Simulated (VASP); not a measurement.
The system is Ta.

```xyz
1
Lattice="-1.6550 1.6550 1.6550 1.6550 -1.6550 1.6550 1.6550 1.6550 -1.6550" Properties=species:S:1:pos:R:3 pbc="T T T"
Ta    0.0000    0.0000    0.0000
```

Base run:

- Program: VASP 6.6.1
- Functional: PBEsol
- Potentials or basis: VASP PAW PBE potentials, release 64 (Ta_pv)
- Cutoff: 500 eV
- k mesh: 14 × 14 × 14
- Occupations: gaussian, width 0.05 eV
- Spin: no spin polarisation

Its results: band gap on the k mesh zero (an odd number of electrons rules out a gap without spin polarisation); pressure -5.0 GPa.

Task: The run is repeated on the same cell with these changes: occupations from gaussian, width 0.05 eV to tetrahedron. What comes out?

Result: Band gap on the k mesh zero (an odd number of electrons rules out a gap without spin polarisation); pressure -4.2 GPa.

Caveats: the cell stands under tension; the PAW data sets were made with another functional, which shifts forces and pressure a little; spin-orbit coupling is left out, which moves the levels of the heavy elements; tetrahedron occupations give inexact forces and stress in metals (at least some runs).

Cost: of two timed runs behind this (PBEsol single point), the shorter took 15 s of wall time and the longer 52 s, on one MPI rank of Intel Xeon (Emerald Rapids) or Intel Xeon 8481C. Launch command: `mpirun -np 1 vasp_std > vasp.out`. The hosts were shared, so the times are rough.
